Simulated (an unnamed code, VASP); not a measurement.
**One calculation of SiC, two programs**

INCAR

```
SYSTEM = SiC
PREC = Accurate
ENCUT = 600
EDIFF = 1E-6
ISMEAR = -1
SIGMA = 0.1
LREAL = .False.
LASPH = .True.
NELM = 60
ALGO = Normal
ISIF = 3
LWAVE = .False.
LCHARG = .False.
GGA = PE
IBRION = 2
NSW = 60
EDIFFG = -0.005
```

KPOINTS

```
Automatic mesh
0
Gamma
  16 16 16
  0 0 0
```

File POSCAR:

```
SiC
1.0
    0.0000000000      2.1544346900      2.1544346900
    2.1544346900      0.0000000000      2.1544346900
    2.1544346900      2.1544346900      0.0000000000
Si C
1 1
Direct
    0.0000000000      0.0000000000      0.0000000000
    0.5000000000      0.5000000000      0.5000000000
```

Input for the unnamed code:

```yaml
crystal:
  lattice:
    - [0.0, 2.15443469, 2.15443469]
    - [2.15443469, 0.0, 2.15443469]
    - [2.15443469, 2.15443469, 0.0]
  atoms:
    - { symbol: Si, position: [0.0, 0.0, 0.0] }
    - { symbol: C, position: [0.5, 0.5, 0.5] }
kpoints:
  mp_grid: { grid: [16, 16, 16] }
scf:
  occupations: { method: fermi_dirac, width: 0.1 }
hamiltonian:
  xc: pbe
  pseudopotentials: { kind: paw }
output:
  forces: true
  stress: true
relax:
  f_tol: 0.005
  max_steps: 40
  cell: {}
```

Alike in both runs: task relaxation of cell and atoms; functional PBE; k mesh 16 × 16 × 16; occupations fermi-dirac, width 0.1 eV; no spin polarisation.

|  | VASP | unnamed code |
| --- | --- | --- |
| version | VASP 6.6.1 | unnamed code |
| potentials or method | VASP PAW PBE potentials, release 64 (Si, C) | PAW with the unnamed code's default frozen-core files, scalar-relativistic |
| plane-wave cutoff (eV) | 600 | 420 |
| valence electrons in the cell | 8 | 8 |

|  | VASP | unnamed code | unnamed code less VASP |
| --- | --- | --- | --- |
| relaxed volume (Å³/atom) | 8.35 | 8.36 | +0.002 |
| relaxed cell length with the largest relative difference (Å) | 2.870 | 2.870 | +0.0002 |

Noted on VASP's run: the volume moved by over 15 %.

How long it took:

|  | unnamed code | VASP |
| --- | --- | --- |
| wall time | 5.3 s | not given |
| run on | 1 thread | 1 core |
| processor | Intel Xeon 6975P-C (Granite Rapids) | Intel Xeon 8259CL |
| launch command | `dft run input.yaml --threads 1 --pin off --max-ram 3584MiB --backend cpu --events-out ev --progress --plain --runs-dir out` | `mpirun -np 1 vasp_std > vasp.out` |

Each time is that of a single run on a host shared with other jobs, which can slow it. The unnamed code's time covers its whole relaxation, of 8 steps. The unnamed code was a development build.
